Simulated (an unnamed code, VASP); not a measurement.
**One calculation of Al3GaAs4, two programs**

File INCAR:

```
SYSTEM = Al3GaAs4
ALGO     = Normal         ! electronic algorithm
EDIFF    = 1E-7           ! SCF threshold, eV
EDIFFG   = -0.04          ! ionic threshold
ENCUT    = 600            ! plane-wave cutoff, eV
GGA      = PE             ! functional
IBRION   = 2              ! ionic algorithm
ISIF     = 3              ! what is computed and relaxed
ISMEAR   = 0              ! smearing method
LASPH    = .TRUE.         ! aspherical terms in the spheres
LCHARG   = .FALSE.        ! write CHGCAR
LREAL    = .FALSE.        ! projectors in reciprocal space
LWAVE    = .FALSE.        ! write WAVECAR
NELM     = 60             ! most SCF steps
NSW      = 90             ! ionic steps
PREC     = Accurate       ! precision mode
SIGMA    = 0.1            ! smearing width, eV
```

Contents of KPOINTS:

```
k-points
0
G
  4 4 4
  0 0 0
```

File POSCAR:

```
Al3GaAs4
1.0
    5.4388695300      0.0000000000      0.0000000000
    0.0000000000      5.4388695300      0.0000000000
    0.0000000000      0.0000000000      5.4388695300
Al Ga As
3 1 4
Direct
    0.0000000000      0.5000000000      0.5000000000
    0.5000000000      0.0000000000      0.5000000000
    0.5000000000      0.5000000000      0.0000000000
    0.0000000000      0.0000000000      0.0000000000
    0.2500000000      0.2500000000      0.7500000000
    0.2500000000      0.7500000000      0.2500000000
    0.7500000000      0.2500000000      0.2500000000
    0.7500000000      0.7500000000      0.7500000000
```

Input for the unnamed code:

```yaml
crystal:
  lattice:
    - [5.43886953, 0.0, 0.0]
    - [0.0, 5.43886953, 0.0]
    - [0.0, 0.0, 5.43886953]
  atoms:
    - { symbol: Al, position: [0.0, 0.5, 0.5] }
    - { symbol: Al, position: [0.5, 0.0, 0.5] }
    - { symbol: Al, position: [0.5, 0.5, 0.0] }
    - { symbol: Ga, position: [0.0, 0.0, 0.0] }
    - { symbol: As, position: [0.25, 0.25, 0.75] }
    - { symbol: As, position: [0.25, 0.75, 0.25] }
    - { symbol: As, position: [0.75, 0.25, 0.25] }
    - { symbol: As, position: [0.75, 0.75, 0.75] }
basis:
  ecutwfc: 420
kpoints:
  mp_grid: { grid: [4, 4, 4] }
hamiltonian:
  xc: pbe
scf:
  occupations: { method: gaussian, width: 0.1 }
  lower_state_search: "off"
output:
  forces: true
  stress: true
  eigenvalues: true
relax:
  adjacent_minimum: "off"
  f_tol: 0.04
  max_steps: 70
  cell: { stress_tol: 0.4 }
```

Alike in both runs: task relaxation of cell and atoms; functional PBE; k mesh 4 × 4 × 4; occupations gaussian, width 0.1 eV; no spin polarisation.

```csv
,VASP,unnamed code
version,VASP 6.6.1,unnamed code
potentials or method,"VASP PAW PBE potentials, release 64 (Al, Ga_d, As), cutoff 600 eV","scalar-relativistic, plane waves, PAW"
valence electrons in the cell,42,82
```

The unnamed code gave:

| Quantity | Value |
| --- | --- |
| gap on the k mesh at the Fermi level, each at its own relaxed structure (eV) | 1.04 |
| relaxed volume (Å³/atom) | 23.51 |
| relaxed length of the cell vector where the two differ most in proportion (Å) | 5.730 |

Problem. Estimate VASP's values.

Solution. gap on the k mesh at the Fermi level, each at its own relaxed structure (eV): 1.03; relaxed volume (Å³/atom): 23.53; relaxed length of the cell vector where the two differ most in proportion (Å): 5.731.

VASP's potentials hold 42 valence electrons a cell and the unnamed code's 82, so a difference there can come from the potentials and not from the codes.

Noted on VASP's run: the volume moved by over 15 %.

Time and hardware:

|  | unnamed code | VASP |
| --- | --- | --- |
| wall time | 47 s | not given |
| run on | 1 thread | 1 core |
| processor | Arm Neoverse V1 | Intel Xeon 8259CL |
| launch command | `dft run input.yaml --threads 1 --pin off --max-ram 2560MiB --backend cpu --events-out ev --progress --plain --runs-dir out` | `mpirun -np 1 vasp_std > vasp.out` |

Each run was timed once on a host shared with other jobs, which can slow it. The unnamed code's time covers its whole relaxation, of 5 steps. The unnamed code was a development build. These times show the scale of the cost.
